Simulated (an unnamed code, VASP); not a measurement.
## AlGa3N4: VASP beside the unnamed code

The input INCAR:

```
SYSTEM = AlGa3N4
  ALGO = Normal
  EDIFF = 1E-6
  ENCUT = 520
  GGA = PS
  ISIF = 2
  ISMEAR = 0
  LASPH = .True.
  LCHARG = .False.
  LREAL = Auto
  LWAVE = .False.
  NBANDS = 76
  NELM = 60
  PREC = Accurate
  SIGMA = 0.05
```

File KPOINTS:

```
k-points
0
Gamma
  8 5 3
  0 0 0
```

POSCAR

```
AlGa3N4
1.0
    0.0000000000     -3.1649847989      0.0000000000
    0.0035856878      0.0000000000     -5.4784941327
    9.9847024556      0.0000000000      0.0000466584
Al Ga N
2 6 8
Direct
    0.5000000000      0.3326122841      0.8710601366
    0.5000000000      0.3326300763      0.3560371520
    0.5000000000      0.6650770426      0.0977599647
    0.5000000000      0.6650592505      0.6127829494
    0.0000000000      0.1684396242      0.0977139640
    0.0000000000      0.1684218320      0.6127369486
    0.0000000000      0.8338071846      0.3556551897
    0.0000000000      0.8337893924      0.8706781744
    0.5000000000      0.6598703741      0.9323815187
    0.5000000000      0.6598881663      0.4173585340
    0.0000000000      0.1735917666      0.9313397435
    0.0000000000      0.1736095588      0.4163167588
    0.0000000000      0.8337781769      0.1602461257
    0.0000000000      0.8337603847      0.6752691104
    0.5000000000      0.3326977667      0.1658025580
    0.5000000000      0.3326799745      0.6808255426
```

Input for the unnamed code:

```yaml
crystal:
  lattice:
    - [0.0, -3.1649847989, 0.0]
    - [0.0035856878, 0.0, -5.4784941327]
    - [9.9847024556, 0.0, 4.66584e-05]
  atoms:
    - { symbol: Al, position: [0.5, 0.3326122841, 0.8710601366] }
    - { symbol: Al, position: [0.5, 0.3326300763, 0.356037152] }
    - { symbol: Ga, position: [0.5, 0.6650770426, 0.0977599647] }
    - { symbol: Ga, position: [0.5, 0.6650592505, 0.6127829494] }
    - { symbol: Ga, position: [0.0, 0.1684396242, 0.097713964] }
    - { symbol: Ga, position: [0.0, 0.168421832, 0.6127369486] }
    - { symbol: Ga, position: [0.0, 0.8338071846, 0.3556551897] }
    - { symbol: Ga, position: [0.0, 0.8337893924, 0.8706781744] }
    - { symbol: "N", position: [0.5, 0.6598703741, 0.9323815187] }
    - { symbol: "N", position: [0.5, 0.6598881663, 0.417358534] }
    - { symbol: "N", position: [0.0, 0.1735917666, 0.9313397435] }
    - { symbol: "N", position: [0.0, 0.1736095588, 0.4163167588] }
    - { symbol: "N", position: [0.0, 0.8337781769, 0.1602461257] }
    - { symbol: "N", position: [0.0, 0.8337603847, 0.6752691104] }
    - { symbol: "N", position: [0.5, 0.3326977667, 0.165802558] }
    - { symbol: "N", position: [0.5, 0.3326799745, 0.6808255426] }
basis:
  ecutwfc: 420
kpoints:
  mp_grid: { grid: [8, 5, 3] }
hamiltonian:
  xc: pbesol
scf:
  occupations: { method: gaussian, width: 0.05 }
output:
  forces: true
  stress: true
  eigenvalues: true
```

Alike in both runs: task single point; functional PBEsol; k mesh 8 × 5 × 3; occupations gaussian, width 0.05 eV; no spin polarisation.

|  | VASP | unnamed code |
| --- | --- | --- |
| version | VASP 6.6.1 | unnamed code |
| potentials or method | VASP PAW PBE potentials, release 64 (Al, Ga_d, N) | scalar-relativistic, plane waves, PAW |
| plane-wave cutoff (eV) | 520 | 420 |
| valence electrons in the cell | 124 | 124 |

```tsv
	VASP	unnamed code	unnamed code less VASP
gap on the k mesh at the Fermi level (eV)	2.33	2.31	-0.018
least direct gap on the mesh (eV)	2.33	2.31	-0.018
pressure (GPa)	9.8	10.0	+0.23
traceless stress, the component that is largest in VASP (GPa)	16.39	16.55	+0.168
rms of the force components (eV/Å)	2.204	2.238	+0.0335
```

VASP's potentials were made for PBE, not for PBEsol. Atom by atom the forces differ by 0.035 eV/Å (rms over components).

Cost of the runs:

- unnamed code: 27 s of wall time on 2 threads of an Arm Neoverse V2, started by `dft run input.yaml --threads 2 --pin off --max-ram 5120MiB --backend cpu --events-out ev --progress --plain --runs-dir out`.

Each run was timed once on a host shared with other jobs, which can slow it. A run may also have computed things that aren't shown. The unnamed code was a development build. These times show the scale of the cost.
